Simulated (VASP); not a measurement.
# LiCl (Fm-3m) in VASP: elastic constants with LDA

Aim: the elastic constants of LiCl with LDA.

All numbers are computed with VASP 6.6.1; they aren't measurements. Logs are shortened: lines on timing, memory, paths and dates and some standing lists are left out, and cuts for length are marked.

### 1 The cell of the first run

Symmetry: Fm-3m, No. 225, cubic system. Conventional cell: a = 5.121 Å, b = 5.121 Å, c = 5.121 Å, α = 90.00°, β = 90.00°, γ = 90.00°. Within 3.4 Å of Li (site symmetry m-3m) lie 6 Cl at 2.56 Å. Cl (site symmetry m-3m) has 6 Li at 2.56 Å within 3.4 Å.

### 2 Elastic constants, LDA

INCAR

```
ALGO = Normal
EDIFF = 1E-8
ENCUT = 600
IBRION = 6
ISIF = 3
ISMEAR = 0
LASPH = T
LCHARG = F
LREAL = F
LWAVE = F
NBANDS = 12
NELM = 80
NFREE = 2
NSW = 1
POTIM = 0.015
PREC = Accurate
SIGMA = 0.01
```

KPOINTS

```
k-points
0
Gamma
  8 8 8
```

POSCAR

```
LiCl
1.0
    0.0000000000      2.5603000000      2.5603000000
    2.5603000000      0.0000000000      2.5603000000
    2.5603000000      2.5603000000      0.0000000000
Li Cl
1 1
Direct
    0.0000000000      0.0000000000      0.0000000000
    0.5000000000      0.5000000000      0.5000000000
```

Potentials or basis: VASP PAW LDA potentials, release 64 (Li_sv, Cl).

Command:

```
cat potpaw_LDA.64/Li_sv/POTCAR potpaw_LDA.64/Cl/POTCAR > POTCAR
mpirun -np 1 vasp_std > vasp.out
```

OUTCAR:

```text
EDIFF = 1E-8
   ENCUT = 600
   IBRION = 6
   ISIF = 3
   ISMEAR = 0
   LASPH = T
   LREAL = F
   NELM = 80
   NFREE = 2
   NSW = 1
   POTIM = 0.015
   PREC = Accurate

 ion  position               nearest neighbor table
   1  0.000  0.000  0.000-   2 2.56   2 2.56   2 2.56   2 2.56   2 2.56   2 2.56
   2  0.500  0.500  0.500-   1 2.56   1 2.56   1 2.56   1 2.56   1 2.56   1 2.56

  LATTYP: Found a face centered cubic cell.
 ALAT       =     5.1206000000

  Lattice vectors:

 A1 = (   0.0000000000,   2.5603000000,   2.5603000000)
 A2 = (   2.5603000000,   0.0000000000,   2.5603000000)
 A3 = (   2.5603000000,   2.5603000000,   0.0000000000)

Analysis of symmetry for initial positions (statically):
=====================================================================
 Subroutine PRICEL returns:
 Original cell was already a primitive cell.

 Routine SETGRP: Setting up the symmetry group for a
 face centered cubic supercell.

 Subroutine GETGRP returns: Found 48 space group operations
 (whereof 48 operations were pure point group operations)
 out of a pool of 48 trial point group operations.

The static configuration has the point symmetry O_h .

Analysis of symmetry for dynamics (positions and initial velocities):
=====================================================================
 Subroutine PRICEL returns:
 Original cell was already a primitive cell.

 Routine SETGRP: Setting up the symmetry group for a
 face centered cubic supercell.

 Subroutine GETGRP returns: Found 48 space group operations
 (whereof 48 operations were pure point group operations)
 out of a pool of 48 trial point group operations.

The dynamic configuration has the point symmetry O_h .

 Subroutine INISYM returns: Found 48 space group operations
 (whereof 48 operations are pure point group operations),
 and found     1 'primitive' translations

----------------------------------------------------------------------------------------

                                     Primitive cell

  volume of cell :      33.5662

  direct lattice vectors                    reciprocal lattice vectors
     0.000000000  2.560300000  2.560300000    -0.195289614  0.195289614  0.195289614
     2.560300000  0.000000000  2.560300000     0.195289614 -0.195289614  0.195289614
     2.560300000  2.560300000  0.000000000     0.195289614  0.195289614 -0.195289614

  length of vectors
     3.620810984  3.620810984  3.620810984     0.338251535  0.338251535  0.338251535

  position of ions in fractional coordinates (direct lattice)
     0.000000000  0.000000000  0.000000000
     0.500000000  0.500000000  0.500000000

  ion indices of the primitive-cell ions
   primitive index   ion index
                 1           1
                 2           2

----------------------------------------------------------------------------------------

 KPOINTS: k-points

Automatic generation of k-mesh.
 Grid dimensions read from file:
 generate k-points for:    8    8    8

 Generating k-lattice:

  Cartesian coordinates                     Fractional coordinates (reciprocal lattice)
[... 113 lines left out ...]

  FORCE on cell =-STRESS in cart. coord.  units (eV):
  Direction    XX          YY          ZZ          XY          YZ          ZX
  --------------------------------------------------------------------------------------
  -------------------------------------------------------------------------------------
  Total       -0.6632541     -0.6632541     -0.6632541      0.0000000      0.0000000      0.0000000
  in kB      -31.6583277    -31.6583277    -31.6583277      0.0000000      0.0000000      0.0000000
  external PRESSURE =     -31.6583277 kB  Pullay stress =       0.0000000 kB
[... 89 lines left out ...]
  FREE ENERGIE OF THE ION-ELECTRON SYSTEM (eV)
  ---------------------------------------------------
  free  energy   TOTEN  =        -8.0738225005 eV

  energy  without entropy=       -8.0738225005  energy(sigma->0) =       -8.07382250

[... ionic steps 4 to 14 ...]

--------------------------------------- Ionic step       15  -------------------------------------------

 number of electron      10.0000002 magnetization

------------------------ aborting loop because EDIFF is reached ----------------------------------------
[... 67 lines left out ...]
--------------------------------------- Ionic step       17  -------------------------------------------

 number of electron      10.0000004 magnetization

 Free energy of the ion-electron system (eV)
  ---------------------------------------------------
  ext. energy  EPLUGINS =         0.00000000
  ---------------------------------------------------
  free energy    TOTEN  =        -8.06496143 eV

  energy without entropy =       -8.06496143  energy(sigma->0) =       -8.06496143

 E-fermi :   0.5750     XC(G=0):  -9.1869

 val. band max:        0.4927506894   @ k =   0.0000   0.0000   0.0000
 cond. band min:       6.5260168821   @ k =   0.0000   0.0000   0.0000
 fundamental gap:      6.0332661927
 Fermi energy:         0.5750257437

 k-point     1 :       0.0000    0.0000    0.0000
  band No.  band energies     occupation
      1     -41.9659      2.00000
      2     -12.8517      2.00000
      3       0.4925      2.00000
      4       0.4928      2.00000
      5       0.4928      2.00000
      6       6.5260      0.00000
      7      12.2318      0.00000
      8      12.2318      0.00000
      9      12.2333      0.00000
     10      14.6260      0.00000
     11      14.6344      0.00000
     12      14.6344      0.00000
[... 331 lines left out ...]
 k-point    24 :      -0.3750    0.2500    0.1250
  band No.  band energies     occupation
      1     -41.9620      2.00000
      2     -12.1351      2.00000
      3      -2.1522      2.00000
      4      -0.8760      2.00000
      5      -0.1088      2.00000
      6       8.3989      0.00000
      7       9.5632      0.00000
      8      10.7691      0.00000
      9      12.0160      0.00000
     10      15.8164      0.00000
     11      16.3674      0.00000
     12      18.6170      0.00000

 [... further k-points ...]

------------------------ aborting loop because EDIFF is reached ----------------------------------------

  FORCE on cell =-STRESS in cart. coord.  units (eV):
  Direction    XX          YY          ZZ          XY          YZ          ZX
  --------------------------------------------------------------------------------------
  -------------------------------------------------------------------------------------
  Total       -0.6618911     -0.6638524     -0.6638524     -0.0000000      0.0000000      0.0000000
  in kB      -31.5932703    -31.6868863    -31.6868863     -0.0000000      0.0000000      0.0000000
  external PRESSURE =     -31.6556809 kB  Pullay stress =       0.0000000 kB
[... 17 lines left out ...]
  FREE ENERGIE OF THE ION-ELECTRON SYSTEM (eV)
  ---------------------------------------------------
  free  energy   TOTEN  =        -8.0649614336 eV

  energy  without entropy=       -8.0649614336  energy(sigma->0) =       -8.06496143

 INTERNAL STRAIN TENSORS FROM STRAINED CELLS
 ============================================

 INTERNAL STRAIN TENSOR FOR ION    1 for displacements in x,y,z  (eV/Angst):
          X           Y           Z          XY          YZ          ZX
  --------------------------------------------------------------------------------
  x     0.00000     0.00000    -0.00000     0.00000     0.00000    -0.00000
  y    -0.00000     0.00000    -0.00000     0.00000     0.00000    -0.00000
  z     0.00000    -0.00000    -0.00000     0.00000     0.00000     0.00000

 INTERNAL STRAIN TENSORS FROM DISPLACED ATOMS
 ============================================

 INTERNAL STRAIN TENSOR FOR ION    1 for displacements in x,y,z  (eV/Angst):
          X           Y           Z          XY          YZ          ZX
  --------------------------------------------------------------------------------
  x     0.00000     0.00000     0.00000     0.00000     0.00000     0.00000
  y     0.00000     0.00000     0.00000     0.00000     0.00000     0.00000
  z     0.00000     0.00000     0.00000     0.00000     0.00000     0.00000

 INTERNAL STRAIN TENSOR FOR ION    2 for displacements in x,y,z  (eV/Angst):
          X           Y           Z          XY          YZ          ZX
  --------------------------------------------------------------------------------
  x     0.00000     0.00000     0.00000     0.00000     0.00000     0.00000
  y     0.00000     0.00000     0.00000     0.00000     0.00000     0.00000
  z     0.00000     0.00000     0.00000     0.00000     0.00000     0.00000

 Eigenvectors and eigenvalues of the dynamical matrix
 ----------------------------------------------------

   1 f  =    4.949698 THz    31.099871 2PiTHz  165.104160 cm-1    20.470298 meV
             X         Y         Z           dx          dy          dz
      0.000000  0.000000  0.000000     0.914179   -0.000000    0.000000
      2.560300  2.560300  2.560300    -0.405311    0.000000    0.000000
[... 21 lines left out ...]
   6 f/i=    0.005392 THz     0.033877 2PiTHz    0.179849 cm-1     0.022298 meV
             X         Y         Z           dx          dy          dz
      0.000000  0.000000  0.000000    -0.125738    0.271997    0.272919
      2.560300  2.560300  2.560300    -0.283601    0.613489    0.615569

--------------------------------------------------------------------------------------------------------

 ELASTIC MODULI CONTR FROM IONIC RELAXATION (kBar)
 Direction    XX          YY          ZZ          XY          YZ          ZX
 --------------------------------------------------------------------------------
 XX           0.0000      0.0000      0.0000      0.0000      0.0000      0.0000
 YY           0.0000      0.0000      0.0000      0.0000      0.0000      0.0000
 ZZ           0.0000      0.0000      0.0000      0.0000      0.0000      0.0000
 XY           0.0000      0.0000      0.0000      0.0000      0.0000      0.0000
 YZ           0.0000      0.0000      0.0000      0.0000      0.0000      0.0000
 ZX           0.0000      0.0000      0.0000      0.0000      0.0000      0.0000
 --------------------------------------------------------------------------------

 TOTAL ELASTIC MODULI (kBar)
 Direction    XX          YY          ZZ          XY          YZ          ZX
 --------------------------------------------------------------------------------
 XX         489.9433    199.0945    199.0945     -0.0000      0.0000     -0.0000
 YY         199.0945    489.9433    199.0945     -0.0000     -0.0000      0.0000
 ZZ         199.0945    199.0945    489.9433      0.0000     -0.0000      0.0000
 XY          -0.0000     -0.0000      0.0000    240.3234     -0.0000      0.0000
 YZ           0.0000     -0.0000     -0.0000     -0.0000    240.3234      0.0000
 ZX          -0.0000      0.0000      0.0000      0.0000      0.0000    240.3234
 --------------------------------------------------------------------------------
```

Run time: 10 min. Hardware: 1 thread of Intel Xeon Platinum 8488C (Sapphire Rapids), shared host; peak memory 0.24 GiB.

Results:

| Property | Result |
| --- | --- |
| Elastic constants C11, C12, C44 | 46, 17, 24 GPa |
| Voigt bulk modulus | 26 GPa |
| Highest phonon frequency at Γ, LO-TO splitting left out | 165 cm⁻¹ |

Phonon frequencies in cm⁻¹ (negative: imaginary):
```tsv
q point	frequencies
(0.000, 0.000, 0.000)	0 0 0 165 165 165
```

Elastic tensor in Voigt notation (GPa, in the Cartesian axes of the cell as first typed):
```
46 17 17  0  0  0
17 46 17  0  0  0
17 17 46  0  0  0
 0  0  0 24  0  0
 0  0  0  0 24  0
 0  0  0  0  0 24
```

Clamped-ion elastic tensor (GPa):
```
46 17 17  0  0  0
17 46 17  0  0  0
17 17 46  0  0  0
 0  0  0 24  0  0
 0  0  0  0 24  0
 0  0  0  0  0 24
```

Pressure term: the cell is under a tension of 3.2 GPa (a pressure of −3.2 GPa), the mean of the first three numbers on the first "in kB" line of OUTCAR. VASP's IBRION = 6 tables leave the pressure out of the nine constants of the upper-left block (C11, C12, …, C33). This is a convention, and it matters only for a stressed cell: the moduli and the test of stability need the slopes of stress against strain, which include it. So 3.2 GPa was taken from those nine, and the others, such as C44, are unchanged. That makes C11 46 GPa in place of 49, and the Voigt bulk modulus 26 GPa in place of 30. The table in the OUTCAR excerpt is as VASP printed it.

Caveat: the cell is under stress, which shifts elastic constants; the cutoff is under 1.25 times the usual one of these potentials, so pressure, stress and relaxed cells hold a basis-set (Pulay) error.
